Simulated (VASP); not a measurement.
# Be3TeSe2 (P-3m1) in VASP: a series of runs, part 2 of 2

VASP 6.6.1.

## (4) Relaxation of cell and atoms, PBE

This run uses another cell than the first one, of 19.36 Å³/atom.

The input, INCAR:

```
SYSTEM = Be3TeSe2
PREC = Accurate
ENCUT = 600
EDIFF = 1E-7
ISMEAR = 0
SIGMA = 0.15
LREAL = .FALSE.
LASPH = .TRUE.
NELM = 120
ALGO = Normal
ISIF = 3
LWAVE = .FALSE.
LCHARG = .FALSE.
GGA = PE
IBRION = 2
NSW = 36
EDIFFG = -0.08
GGA_COMPAT = .FALSE.
NELMIN = 4
```

The input, KPOINTS:

```
regular mesh
0
G
  3 3 2
  0 0 0
```

The input, POSCAR:

```
Be3TeSe2
1.0
    4.5771770400      0.0000000000      0.0000000000
   -2.2885885200      3.9639516000      0.0000000000
    0.0000000000      0.0000000000      6.4032797300
Be Te Se
3 1 2
Direct
    0.5000000000      0.0000000000      0.0000000000
    0.0000000000      0.5000000000      0.0000000000
    0.5000000000      0.5000000000      0.0000000000
    0.0000000000      0.0000000000      0.0000000000
    0.3333333300      0.6666666700      0.2505586400
    0.6666666700      0.3333333300      0.7494413600
```

Command:

```bash
$ cat potpaw_PBE.64/Be/POTCAR potpaw_PBE.64/Te/POTCAR potpaw_PBE.64/Se/POTCAR > POTCAR
$ mpirun -np 1 vasp_std > vasp.out
```

Run time: 2.3 min. Hardware: 1 thread of Intel Xeon (Emerald Rapids), shared host; peak memory 0.3 GiB.

Results (log left out):

```
Free energy                           : -21.7772 eV
Relaxed volume                        : 27.86 Å³/atom
Relaxed cell                          : a = 5.801 Å, b = 5.801 Å, c = 5.735 Å, α = 90.00°, β = 90.00°, γ = 120.00°
Space group after relaxing (to 0.1 Å) : P-3m1 (No. 164)
Energy gained by relaxing             : 676.2 meV/atom
Ionic steps                           : 6
Pressure after relaxing               : -0.3 GPa
Largest force after relaxing          : 0.043 eV/Å
Band gap on the k mesh                : 1.41 eV (least direct gap 1.56 eV)
```

Forces on the atoms (eV/Å):
```
Be   0.000  0.000  0.000
Be   0.000  0.000  0.000
Be   0.000  0.000  0.000
Te   0.000  0.000  0.000
Se   0.000  0.000 -0.043
Se   0.000  0.000  0.043
```

Stress tensor (GPa, compression positive):
```
-0.42  0.00  0.00
 0.00 -0.42  0.00
 0.00  0.00 -0.10
```

Step by step:
| step | energy change (eV) | largest force (eV/Å) | pressure (GPa) | volume (Å³) |
| --- | --- | --- | --- | --- |
| 1 | 0.0000 | 3.3085 | 24.58 | 116.18 |
| 2 | -2.1452 | 2.9926 | -5.08 | 173.30 |
| 3 | -2.6321 | 1.7381 | 0.36 | 151.15 |
| 4 | -3.3517 | 1.5679 | -0.11 | 156.35 |
| 5 | -4.0386 | 0.1579 | -0.23 | 168.26 |
| 6 | -4.0569 | 0.0432 | -0.32 | 167.16 |

Final structure:
```
Be Te Se
1.0
     5.80116    0.00000    0.00000
    -2.90058    5.02395    0.00000
     0.00000    0.00000    5.73546
Be Te Se
3 1 2
Cartesian
  2.9006 0.0000 0.0000
  -1.4503 2.5120 0.0000
  1.4503 2.5120 0.0000
  0.0000 0.0000 0.0000
  0.0000 3.3493 1.3218
  2.9006 1.6747 4.4136
```

Levels at points of the mesh, in eV from the valence-band top:
| k point | band 9 | band 10 | band 11 | band 12 | band 13 | band 14 | band 15 | band 16 |
| --- | --- | --- | --- | --- | --- | --- | --- | --- |
| (0.00, 0.00, 0.00) | -3.65 | -1.50 | -1.50 | -0.84 | 1.80 | 1.96 | 3.74 | 3.74 |
| (0.00, 0.00, 0.50) | -3.70 | -1.66 | -1.66 | -0.79 | 2.37 | 3.31 | 3.31 | 3.40 |

Caveat: the k points lie up to 0.55 Å⁻¹ apart in the final cell; the volume moved by over 15 % at a fixed basis, so the end points are rough; spin-orbit coupling is left out, which moves the levels of the heavy elements; this functional lacks dispersion, which binds layers or chains, so the pressure and a relaxed spacing across them are unreliable; the relaxation stopped at a loose force limit of 0.08 eV/Å, so its end isn't a converged minimum. A k mesh can miss the band edges.

## (5) Single point, PBE

This run uses another cell than the first one, of 26.89 Å³/atom.

The input, INCAR:

```
PREC = Accurate
ENCUT = 600
EDIFF = 1E-6
ISMEAR = 0
SIGMA = 0.15
LREAL = False
LASPH = True
NELM = 120
ALGO = Normal
ISIF = 2
LWAVE = False
LCHARG = False
GGA = PE
NBANDS = 21
GGA_COMPAT = False
```

The input, KPOINTS:

```
Automatic mesh
0
Gamma
  3 3 2
```

The input, POSCAR:

```
Be3TeSe2
1.0
    5.7054122234      0.0000000000      0.0000000000
   -2.8527061117      4.9410319245      0.0000000000
    0.0000000000      0.0000000000      5.7232187109
Be Te Se
3 1 2
Direct
    0.5000000000      0.0000000000      0.0000000000
    0.0000000000      0.5000000000      0.0000000000
    0.5000000000      0.5000000000      0.0000000000
    0.0000000000      0.0000000000      0.0000000000
    0.3333333333      0.6666666667      0.2363431064
    0.6666666667      0.3333333333      0.7636568936
```

Command:

```bash
$ cat potpaw_PBE.64/Be/POTCAR potpaw_PBE.64/Te/POTCAR potpaw_PBE.64/Se/POTCAR > POTCAR
$ mpirun -np 1 vasp_std > vasp.out
```

It took 39 s on 1 thread of Intel Xeon 8481C, shared host; peak memory 0.33 GiB.

The run converged. Its results:

* Free energy: -21.7778 eV
* Pressure: 0.4 GPa
* Largest force: 0.017 eV/Å
* Band gap on the k mesh: 1.34 eV (least direct gap 1.52 eV)

Forces on the atoms (eV/Å):
```
Be   0.000  0.000  0.000
Be   0.000  0.000  0.000
Be   0.000  0.000  0.000
Te   0.000  0.000  0.000
Se   0.000  0.000  0.017
Se   0.000  0.000 -0.017
```

Stress tensor (GPa, compression positive):
```
0.57 0.00 0.00
0.00 0.57 0.00
0.00 0.00 0.07
```

Levels at points of the mesh, in eV from the valence-band top:
| k point | band 9 | band 10 | band 11 | band 12 | band 13 | band 14 | band 15 | band 16 |
| --- | --- | --- | --- | --- | --- | --- | --- | --- |
| (0.00, 0.00, 0.00) | -3.68 | -1.54 | -1.54 | -0.98 | 1.83 | 1.92 | 3.73 | 3.73 |
| (0.00, 0.00, 0.50) | -3.72 | -1.72 | -1.72 | -0.89 | 2.29 | 3.29 | 3.29 | 3.49 |

Caveat: the k points lie up to 0.55 Å⁻¹ apart; spin-orbit coupling is left out, which moves the levels of the heavy elements; this functional lacks dispersion, which binds layers or chains, so the pressure and a relaxed spacing across them are unreliable.

## (6) Overview

| task | cell | gap on the mesh (eV) | pressure (GPa) | relaxed volume (Å³/atom) | largest force (eV/Å) |
| --- | --- | --- | --- | --- | --- |
| single point | a = 4.252, b = 4.252, c = 9.502 Å, angles 90.0, 90.0, 120.0°, 6 atoms, atomic positions A | none | 0.2 | - | 0.06 |
| relaxation of cell and atoms | relaxed from a = 4.522, b = 4.522, c = 5.662 Å, angles 90.0, 90.0, 120.0°, 6 atoms, atomic positions B | none | 0.2 | 16.66 | 0.02 |
| relaxation of cell and atoms | relaxed from a = 4.577, b = 4.577, c = 6.403 Å, angles 90.0, 90.0, 120.0°, 6 atoms, atomic positions C | 1.41 | -0.3 | 27.86 | 0.04 |
| single point | a = 5.705, b = 5.705, c = 5.723 Å, angles 90.0, 90.0, 120.0°, 6 atoms, atomic positions D | 1.34 | 0.4 | - | 0.02 |

Alike in all rows: level PBE; potentials or basis VASP PAW PBE potentials, release 64 (Be, Te, Se); no spin polarisation; k mesh 3 × 3 × 2; cutoff (eV) 600; smearing gaussian 0.15 eV.

Caveats: all runs use coarse meshes; spin-orbit coupling is left out, which moves the levels of the heavy elements; this functional lacks dispersion, which binds layers or chains, so the pressure and a relaxed spacing across them are unreliable (at least some runs); semilocal functionals underestimate gaps, and a narrow one can read as zero (at least some runs); a cell axis changed by over 15 % at a fixed basis, so the end point is rough (at least some runs); the volume moved by over 15 % at a fixed basis, so the end points are rough (at least some runs); the relaxation stopped at a loose force limit of 0.08 eV/Å, so its end isn't a converged minimum (at least some runs).

Absolute energies hang on the potentials; compare differences alone.
